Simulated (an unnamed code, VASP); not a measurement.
## Ge6BiP3: VASP beside the unnamed code

```
Ge Bi P
1.0
     0.00000    5.11155    5.11155
     5.11155    0.00000    5.11155
     5.11155    5.11155    0.00000
Ge Bi P
6 1 3
Cartesian
  2.7633 5.1116 5.1116
  5.1116 5.1116 2.7633
  7.4598 5.1116 5.1116
  5.1116 2.7633 5.1116
  5.1116 7.4598 5.1116
  5.1116 5.1116 7.4598
  0.0000 0.0000 0.0000
  7.6673 7.6673 7.6673
  2.5558 2.5558 2.5558
  5.1116 5.1116 5.1116
```

Change from the starting cell: species swapped into the Cs3GaF6 type (Fm-3m, No. 225).

Alike in both runs: functional PBE; k mesh 4 × 4 × 4; occupations gaussian, width 0.1 eV; no spin polarisation.

The unnamed code relaxed the structure, and its values are those at the end. VASP's run is a single point on that final structure, the one shown.

```csv
,VASP,unnamed code
version,VASP 6.6.1,unnamed code
potentials or method,"VASP PAW PBE potentials, release 64 (Ge_d, Bi_d, P)","scalar-relativistic, plane waves, PAW"
plane-wave cutoff (eV),520,420
valence electrons in the cell,114,114
```

|  | VASP | unnamed code | unnamed code less VASP |
| --- | --- | --- | --- |
| gap on the k mesh at the Fermi level (eV) | none | none | - |
| pressure (GPa) | 0.3 | 0.4 | +0.03 |
| rms of the force components (eV/Å) | 0.014 | 0.011 | -0.0031 |

A gap of «none» marks a metal or a gap that the smearing closes.

Spin-orbit coupling is off throughout.

How long it took:

|  | VASP | unnamed code |
| --- | --- | --- |
| wall time | not given | 54 s |
| run on | 1 core | 1 thread |
| processor | Intel Xeon 6975P-C (Granite Rapids) | Intel Xeon at 2.8 GHz (Skylake/Cascade Lake) |
| launch command | `mpirun -np 1 vasp_std > vasp.out` | `dft run input.yaml --threads 1 --pin off --max-ram 2560MiB --backend cpu --events-out ev --progress --plain --runs-dir out` |

Each time is that of a single run on a shared host, so it is rough. The unnamed code's time covers its whole relaxation, of 9 steps. The unnamed code was a development build. These times show the scale of the cost.
